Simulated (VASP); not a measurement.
# Rh (I4/mmm) in VASP: a series of runs

Rh is run at these levels: r2SCAN; tasks: single point.

Program: VASP 6.6.1. These are calculated values, not measurements. Logs are shortened: lines on timing, memory, paths and dates and some standing lists are left out, and cuts for length are marked.

### 1 The cell of the first run

Symmetry: I4/mmm, No. 139, tetragonal system. The conventional cell has a = 2.689 Å, b = 2.689 Å, c = 3.727 Å, α = 90.00°, β = 90.00°, γ = 90.00°. Rh (site symmetry 4/mmm) has 12 Rh at 2.66 to 2.69 Å within 3.5 Å.

### 2 Single point, r2SCAN (strain -0.0200 x Voigt [0, 0, 1, 0, 0, 0])

File POSCAR:

```
Rh
1.0
    0.0000000000      1.9015500000      1.8635190000
    1.9015500000      0.0000000000      1.8635190000
    1.9015500000      1.9015500000      0.0000000000
Rh
1
Direct
    0.0000000000      0.0000000000      0.0000000000
```

File INCAR.step1:

```
SYSTEM = Rh
PREC = Accurate ; ENCUT = 520
ISMEAR = 0 ; SIGMA = 0.15
LREAL = .FALSE. ; LASPH = .TRUE.
NELM = 60 ; NBANDS = 14
GGA = PE ; ALGO = Normal
EDIFF = 1E-4 ; LWAVE = .TRUE.
LCHARG = .FALSE.
```

File INCAR.step2:

```
SYSTEM = Rh
PREC = Accurate ; ENCUT = 520
EDIFF = 1E-6 ; ISMEAR = 0
SIGMA = 0.15 ; LREAL = .FALSE.
LASPH = .TRUE. ; NELM = 60
ALGO = Normal ; ISIF = 2
LWAVE = .FALSE. ; LCHARG = .FALSE.
METAGGA = R2SCAN ; LMIXTAU = .TRUE.
NBANDS = 14 ; ISTART = 1
```

File KPOINTS:

```
regular mesh
0
G
  22 22 22
  0 0 0
```

Potentials or basis: VASP PAW PBE potentials, release 64 (Rh_pv).

Command:

```bash
cat potpaw_PBE.64/Rh_pv/POTCAR > POTCAR
cp INCAR.step1 INCAR
mpirun -np 1 vasp_std > vasp.out
cp INCAR.step2 INCAR
mpirun -np 1 vasp_std > vasp.out
```

OUTCAR:

```text
SYSTEM = Rh
   PREC = Accurate
   ENCUT = 520
   EDIFF = 1E-6
   ISMEAR = 0
   LREAL = .FALSE.
   LASPH = .TRUE.
   NELM = 60
   ISIF = 2
   METAGGA = R2SCAN
   ISTART = 1

 ion  position               nearest neighbor table
   1  0.000  0.000  0.000-

  LATTYP: Found a body centered tetragonal cell.
 ALAT       =     2.6891977995
 C/A-ratio  =     1.3859292911

  Lattice vectors:

 A1 = (   0.0000000000,  -1.9015500000,  -1.8635190000)
 A2 = (   0.0000000000,   1.9015500000,  -1.8635190000)
 A3 = (   1.9015500000,   0.0000000000,   1.8635190000)

Analysis of symmetry for initial positions (statically):
=====================================================================
 Subroutine PRICEL returns:
 Original cell was already a primitive cell.

 Routine SETGRP: Setting up the symmetry group for a
 body centered tetragonal supercell.

 Subroutine GETGRP returns: Found 16 space group operations
 (whereof 16 operations were pure point group operations)
 out of a pool of 16 trial point group operations.

The static configuration has the point symmetry D_4h.

Analysis of symmetry for dynamics (positions and initial velocities):
=====================================================================
 Subroutine PRICEL returns:
 Original cell was already a primitive cell.

 Routine SETGRP: Setting up the symmetry group for a
 body centered tetragonal supercell.

 Subroutine GETGRP returns: Found 16 space group operations
 (whereof 16 operations were pure point group operations)
 out of a pool of 16 trial point group operations.

The dynamic configuration has the point symmetry D_4h.

 Subroutine INISYM returns: Found 16 space group operations
 (whereof 16 operations are pure point group operations),
 and found     1 'primitive' translations

----------------------------------------------------------------------------------------

                                     Primitive cell

  volume of cell :      13.4766

  direct lattice vectors                    reciprocal lattice vectors
     0.000000000  1.901550000  1.863519000    -0.262943388  0.262943388  0.268309580
     1.901550000  0.000000000  1.863519000     0.262943388 -0.262943388  0.268309580
     1.901550000  1.901550000  0.000000000     0.262943388  0.262943388 -0.268309580

  length of vectors
     2.662441636  2.662441636  2.689197800     0.458550413  0.458550413  0.458550413

  position of ions in fractional coordinates (direct lattice)
     0.000000000  0.000000000  0.000000000

  ion indices of the primitive-cell ions
[... 83 lines left out ...]
   TEBEG  =    0.0;   TEEND  =   0.0 temperature during run
   PSTRESS=    0.0 pullay stress
   NELECT =      15.0000    total number of electrons
   NUPDOWN=      -1.0000    fix difference up-down
   EMIN   =  10.00;   EMAX   =-10.00  energy-range for DOS
   EFERMI =   0.00;   METHOD = LEGACY
   ISMEAR =     0;   SIGMA  =   0.15  broadening in eV -4-tet -1-fermi 0-gaus
   EFERMI_NEDOS =   21; number of points for ismear=-14 and -15
   IALGO  =     38    algorithm
   IMIX   =      4    mixing-type and parameters
     AMIX     =   0.40;   BMIX     =  1.00
     AMIX_MAG =   1.60;   BMIX_MAG =  1.00
  volume/ion in A,a.u.               =      13.48        90.94
  Fermi-wavevector in a.u.,A,eV,Ry     =   1.696597  3.206104 39.163594  2.878443
  Thomas-Fermi vector in A             =   2.777431
   LORBIT       =      0    0 simple, 1 ext, 2 COOP (PROOUT), +10 PAW based schemes
   METAGGA = R2SCAN    functional components
   LHFCALC =     F    Hartree Fock is set to
   AEXX    =    0.0000 exact exchange contribution
   IVDW    =     0    specifies the selected vdW correction
   LEPSILON=     F    determine dielectric tensor
   LRPA    =     F    only Hartree local field effects (RPA)
 non-spin polarized calculation
 Gauss-broadening in eV      SIGMA  =   0.15
  energy-cutoff  :      520.00
  volume of cell :       13.48
 maximum number of plane-waves:       378
   NGX =  9   NGY =  9   NGZ =  9

 number of electron      15.0000006 magnetization

 Free energy of the ion-electron system (eV)
  ---------------------------------------------------
  ext. energy  EPLUGINS =         0.00000000
  ---------------------------------------------------
  free energy    TOTEN  =       -24.13545379 eV

  energy without entropy =      -24.12142797  energy(sigma->0) =      -24.12844088

 E-fermi :  12.0983     XC(G=0): -15.3558

 val. band max:       12.0959252296   @ k =  -0.1364   0.1818   0.1364
 cond. band min:      12.0989570373   @ k =  -0.4545   0.3636   0.1818
 fundamental gap:      0.0030318078
 Fermi energy:        12.0983276636

 k-point     1 :       0.0000    0.0000    0.0000
  band No.  band energies     occupation
      1     -35.7221      2.00000
      2     -35.7221      2.00000
      3     -35.7096      2.00000
      4       3.7720      2.00000
      5       8.7589      2.00000
      6       8.7589      2.00000
      7       8.9864      2.00000
      8      10.8629      2.00000
      9      11.1372      2.00000
     10      28.8124      0.00000
     11      29.4677      0.00000
     12      34.4523      0.00000
     13      34.4523      0.00000
     14      35.1319      0.00000
[... 377 lines left out ...]
      1     -36.5476      2.00000
      2     -35.8501      2.00000
      3     -35.8310      2.00000
      4       5.6700      2.00000
      5       8.6596      2.00000
      6       8.7859      2.00000
      7      11.8574      1.97686
      8      12.6717      0.00000
      9      13.7051      0.00000
     10      21.6021      0.00000
     11      28.5299      0.00000
     12      29.4676      0.00000
     13      34.4356      0.00000
     14      34.5531      0.00000

 [... further k-points ...]

------------------------ aborting loop because EDIFF is reached ----------------------------------------

  FORCE on cell =-STRESS in cart. coord.  units (eV):
  Direction    XX          YY          ZZ          XY          YZ          ZX
  --------------------------------------------------------------------------------------
  -------------------------------------------------------------------------------------
  Total        0.4183242      0.4183242      0.8519854      0.0000000      0.0000000      0.0000000
  in kB       49.7329481     49.7329481    101.2892636      0.0000000      0.0000000      0.0000000
  external PRESSURE =      66.9183866 kB  Pullay stress =       0.0000000 kB

 VOLUME and BASIS-vectors are now :
 -----------------------------------------------------------------------------
  energy-cutoff  :      520.00
  volume of cell :       13.48
      direct lattice vectors                 reciprocal lattice vectors
     0.000000000  1.901550000  1.863519000    -0.262943388  0.262943388  0.268309580
     1.901550000  0.000000000  1.863519000     0.262943388 -0.262943388  0.268309580
     1.901550000  1.901550000  0.000000000     0.262943388  0.262943388 -0.268309580

 POSITION                                       TOTAL-FORCE (eV/Angst)
 -----------------------------------------------------------------------------------
      0.00000      0.00000      0.00000         0.000000     -0.000000      0.000000
 -----------------------------------------------------------------------------------
    total drift:                                0.000000      0.000000      0.000000

  FREE ENERGIE OF THE ION-ELECTRON SYSTEM (eV)
  ---------------------------------------------------
  free  energy   TOTEN  =       -24.1354537936 eV

  energy  without entropy=      -24.1214279687  energy(sigma->0) =      -24.12844088
```

Wall time 3.2 min (1 thread of Intel Xeon 6975P-C (Granite Rapids), shared host); peak memory 0.25 GiB.

What came out:

```
Free energy            : -24.1355 eV
Pressure               : 6.7 GPa
Band gap on the k mesh : zero (an odd number of electrons rules out a gap without spin polarisation)
```

Caveat: the cell differs from its parent crystal (strain -0.0200 x Voigt [0, 0, 1, 0, 0, 0]); the stress differs along the axes, from 5 to 10 GPa; the PAW data sets were made with another functional, which shifts forces and pressure a little.

### 3 Single point, r2SCAN (strain -0.0100 x Voigt [0, 0, 1, 0, 0, 0])

File POSCAR:

```
Rh
1.0
    0.0000000000      1.9015500000      1.8825345000
    1.9015500000      0.0000000000      1.8825345000
    1.9015500000      1.9015500000      0.0000000000
Rh
1
Direct
    0.0000000000      0.0000000000      0.0000000000
```

File INCAR.step1:

```
SYSTEM = Rh
ALGO = Normal
EDIFF = 1E-4
ENCUT = 520
GGA = PE
ISMEAR = 0
LASPH = .True.
LCHARG = .False.
LREAL = .False.
LWAVE = .True.
NBANDS = 14
NELM = 60
PREC = Accurate
SIGMA = 0.15
```

File INCAR.step2:

```
SYSTEM = Rh
ALGO = Normal
EDIFF = 1E-6
ENCUT = 520
ISIF = 2
ISMEAR = 0
ISTART = 1
LASPH = .True.
LCHARG = .False.
LMIXTAU = .True.
LREAL = .False.
LWAVE = .False.
METAGGA = R2SCAN
NBANDS = 14
NELM = 60
PREC = Accurate
SIGMA = 0.15
```

File KPOINTS:

```
k-points
0
Gamma
  22 22 22
  0 0 0
```

Potentials or basis: VASP PAW PBE potentials, release 64 (Rh_pv).

Command:

```bash
cat potpaw_PBE.64/Rh_pv/POTCAR > POTCAR
cp INCAR.step1 INCAR
mpirun -np 1 vasp_std > vasp.out
cp INCAR.step2 INCAR
mpirun -np 1 vasp_std > vasp.out
```

OUTCAR:

```text
SYSTEM = Rh
   EDIFF = 1E-6
   ENCUT = 520
   ISIF = 2
   ISMEAR = 0
   ISTART = 1
   LASPH = .True.
   LREAL = .False.
   METAGGA = R2SCAN
   NELM = 60
   PREC = Accurate

 ion  position               nearest neighbor table
   1  0.000  0.000  0.000-

  LATTYP: Found a body centered tetragonal cell.
 ALAT       =     2.6891977995
 C/A-ratio  =     1.4000714267

  Lattice vectors:

 A1 = (   0.0000000000,  -1.9015500000,  -1.8825345000)
 A2 = (   0.0000000000,   1.9015500000,  -1.8825345000)
 A3 = (   1.9015500000,   0.0000000000,   1.8825345000)

Analysis of symmetry for initial positions (statically):
=====================================================================
 Subroutine PRICEL returns:
 Original cell was already a primitive cell.

 Routine SETGRP: Setting up the symmetry group for a
 body centered tetragonal supercell.

 Subroutine GETGRP returns: Found 16 space group operations
 (whereof 16 operations were pure point group operations)
 out of a pool of 16 trial point group operations.

The static configuration has the point symmetry D_4h.

Analysis of symmetry for dynamics (positions and initial velocities):
=====================================================================
 Subroutine PRICEL returns:
 Original cell was already a primitive cell.

 Routine SETGRP: Setting up the symmetry group for a
 body centered tetragonal supercell.

 Subroutine GETGRP returns: Found 16 space group operations
 (whereof 16 operations were pure point group operations)
 out of a pool of 16 trial point group operations.

The dynamic configuration has the point symmetry D_4h.

 Subroutine INISYM returns: Found 16 space group operations
 (whereof 16 operations are pure point group operations),
 and found     1 'primitive' translations

----------------------------------------------------------------------------------------
[... 116 lines left out ...]
   METAGGA = R2SCAN    functional components
   LHFCALC =     F    Hartree Fock is set to
   AEXX    =    0.0000 exact exchange contribution
   IVDW    =     0    specifies the selected vdW correction
   LEPSILON=     F    determine dielectric tensor
   LRPA    =     F    only Hartree local field effects (RPA)
 non-spin polarized calculation
 Gauss-broadening in eV      SIGMA  =   0.15
  energy-cutoff  :      520.00
  volume of cell :       13.61
 maximum number of plane-waves:       378
   NGX =  9   NGY =  9   NGZ =  9

 number of electron      15.0000007 magnetization

 Free energy of the ion-electron system (eV)
  ---------------------------------------------------
  ext. energy  EPLUGINS =         0.00000000
  ---------------------------------------------------
  free energy    TOTEN  =       -24.14207413 eV

  energy without entropy =      -24.12779037  energy(sigma->0) =      -24.13493225

 E-fermi :  11.9090     XC(G=0): -15.2795

 val. band max:       11.9085289070   @ k =  -0.2727   0.1364   0.0909
 cond. band min:      11.9091937750   @ k =   0.3636   0.3636   0.0000
 fundamental gap:      0.0006648680
 Fermi energy:        11.9089793322

 k-point     1 :       0.0000    0.0000    0.0000
  band No.  band energies     occupation
      1     -35.8920      2.00000
      2     -35.8920      2.00000
      3     -35.8859      2.00000
      4       3.6599      2.00000
      5       8.6572      2.00000
      6       8.6572      2.00000
      7       8.7698      2.00000
      8      10.7603      2.00000
      9      10.8957      2.00000
     10      28.6256      0.00000
     11      29.2888      0.00000
     12      34.3248      0.00000
     13      34.3248      0.00000
     14      34.6552      0.00000
[... 377 lines left out ...]
      1     -36.6912      2.00000
      2     -36.0100      2.00000
      3     -36.0070      2.00000
      4       5.5684      2.00000
      5       8.5821      2.00000
      6       8.5919      2.00000
      7      11.6900      1.96105
      8      12.4443      0.00000
      9      13.5238      0.00000
     10      21.2949      0.00000
     11      28.3413      0.00000
     12      29.2886      0.00000
     13      34.0508      0.00000
     14      34.3514      0.00000

 [... further k-points ...]

------------------------ aborting loop because EDIFF is reached ----------------------------------------

  FORCE on cell =-STRESS in cart. coord.  units (eV):
  Direction    XX          YY          ZZ          XY          YZ          ZX
  --------------------------------------------------------------------------------------
  -------------------------------------------------------------------------------------
  Total        0.2282967      0.2282967      0.4418604      0.0000000      0.0000000     -0.0000000
  in kB       26.8671668     26.8671668     52.0004664      0.0000000      0.0000000     -0.0000000
  external PRESSURE =      35.2449333 kB  Pullay stress =       0.0000000 kB

 VOLUME and BASIS-vectors are now :
 -----------------------------------------------------------------------------
  energy-cutoff  :      520.00
  volume of cell :       13.61
      direct lattice vectors                 reciprocal lattice vectors
     0.000000000  1.901550000  1.882534500    -0.262943388  0.262943388  0.265599382
     1.901550000  0.000000000  1.882534500     0.262943388 -0.262943388  0.265599382
     1.901550000  1.901550000  0.000000000     0.262943388  0.262943388 -0.265599382

 POSITION                                       TOTAL-FORCE (eV/Angst)
 -----------------------------------------------------------------------------------
      0.00000      0.00000      0.00000        -0.000000      0.000000      0.000000
 -----------------------------------------------------------------------------------
    total drift:                                0.000000     -0.000000      0.000000

  FREE ENERGIE OF THE ION-ELECTRON SYSTEM (eV)
  ---------------------------------------------------
  free  energy   TOTEN  =       -24.1420741311 eV

  energy  without entropy=      -24.1277903682  energy(sigma->0) =      -24.13493225
```

OSZICAR.step1:

```text
N       E                     dE             d eps       ncg     rms          rms(c)
DAV:   1     0.119727651141E+03    0.11973E+03   -0.87965E+03 23460   0.115E+03
DAV:   2    -0.618081325560E+01   -0.12591E+03   -0.12026E+03 25986   0.341E+02
DAV:   3    -0.774392279171E+01   -0.15631E+01   -0.15606E+01 28014   0.416E+01
DAV:   4    -0.774967682282E+01   -0.57540E-02   -0.57539E-02 26460   0.259E+00
DAV:   5    -0.774972676993E+01   -0.49947E-04   -0.49947E-04 27438   0.213E-01    0.104E+01
DAV:   6    -0.727462061330E+01    0.47511E+00   -0.78738E-01 24708   0.123E+01    0.369E+00
DAV:   7    -0.725719533277E+01    0.17425E-01   -0.18228E-02 27258   0.169E+00    0.171E+00
DAV:   8    -0.725379999043E+01    0.33953E-02   -0.34240E-03 24642   0.788E-01    0.220E-01
DAV:   9    -0.725365023218E+01    0.14976E-03   -0.90896E-05 15906   0.134E-01    0.110E-02
DAV:  10    -0.725365155863E+01   -0.13265E-05   -0.57389E-06 11910   0.297E-02
   1 F= -.72536516E+01 E0= -.72462280E+01  d E =-.148471E-01
```

Run time: 3.1 min. Hardware: 1 thread of Intel Xeon 6975P-C (Granite Rapids), shared host; peak memory 0.25 GiB.

What came out:

| Item | Value |
| --- | --- |
| Free energy | -24.1421 eV |
| Pressure | 3.5 GPa |
| Band gap on the k mesh | zero (an odd number of electrons rules out a gap without spin polarisation) |

Stress tensor (GPa, compression positive):
```
2.69 0.00 0.00
0.00 2.69 0.00
0.00 0.00 5.20
```

Caveat: the cell differs from its parent crystal (strain -0.0100 x Voigt [0, 0, 1, 0, 0, 0]); the cell stands under pressure; an empty level that is flat over the whole mesh can mark a ghost state of the potentials, or a narrow d or f band; the PAW data sets were made with another functional, which shifts forces and pressure a little.
